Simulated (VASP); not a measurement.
Input of a VASP 6.6.1 run:

The input INCAR:

```
SYSTEM = SnSe
PREC     = Accurate       ! precision mode
ENCUT    = 520            ! plane-wave cutoff, eV
EDIFF    = 1E-7           ! SCF threshold, eV
ISMEAR   = 0              ! smearing method
SIGMA    = 0.03           ! smearing width, eV
LREAL    = .False.        ! projectors in reciprocal space
LASPH    = .True.         ! aspherical terms in the spheres
NELM     = 100            ! most SCF steps
ALGO     = Normal         ! electronic algorithm
ISIF     = 2              ! what is computed and relaxed
LWAVE    = .False.        ! write WAVECAR
LCHARG   = .True.         ! write CHGCAR
GGA      = PE             ! functional
IVDW     = 12             ! dispersion correction
LVHAR    = .True.       
NBANDS   = 50             ! bands
KPAR     = 4
```

KPOINTS

```
regular mesh
0
Gamma
  4 12 12
  0 0 0
```

File POSCAR:

```
SnSe
1.0
   11.3638360510      0.0000000000      0.0000000000
    0.0000000000      4.1482562499      0.0000000000
    0.0000000000      0.0000000000      4.3050741552
Sn Se
4 4
Direct
    0.1169865183      0.2500000000      0.9175929970
    0.8830134817      0.7500000000      0.0824070030
    0.3830134817      0.7500000000      0.4175929970
    0.6169865183      0.2500000000      0.5824070030
    0.8580513204      0.2500000000      0.5212910238
    0.1419486796      0.7500000000      0.4787089762
    0.6419486796      0.7500000000      0.0212910238
    0.3580513204      0.2500000000      0.9787089762
```

Potentials or basis: VASP PAW PBE potentials, release 64 (Sn_d, Se).

Launch:

```console
$ cat potpaw_PBE.64/Sn_d/POTCAR potpaw_PBE.64/Se/POTCAR > POTCAR
$ mpirun -np 4 vasp_std > vasp.out
```

Task: What does it give for the pressure?

Result: 1.3 GPa.

Task: Predict the band gap on the k mesh.

Result: 0.40 eV (least direct gap 0.50 eV).

Forces in eV/Å, atoms in the order of the input:
```
Sn  -0.013  0.000  0.010
Sn   0.013  0.000 -0.010
Sn   0.013  0.000  0.010
Sn  -0.013  0.000 -0.010
Se   0.009  0.000  0.009
Se  -0.009  0.000 -0.009
Se  -0.009  0.000  0.009
Se   0.009  0.000 -0.009
```

Caveat: semilocal functionals underestimate gaps, and a narrow one can read as zero; spin-orbit coupling is left out, which moves the levels of the heavy elements. A k mesh can miss the band edges.

Time and hardware: the PBE+D3(BJ) single point behind this (8 atoms in its input) took 2.9 min of wall time on 4 MPI ranks of Intel Xeon 6975P-C (Granite Rapids). The host was shared with other jobs, which can slow a run.
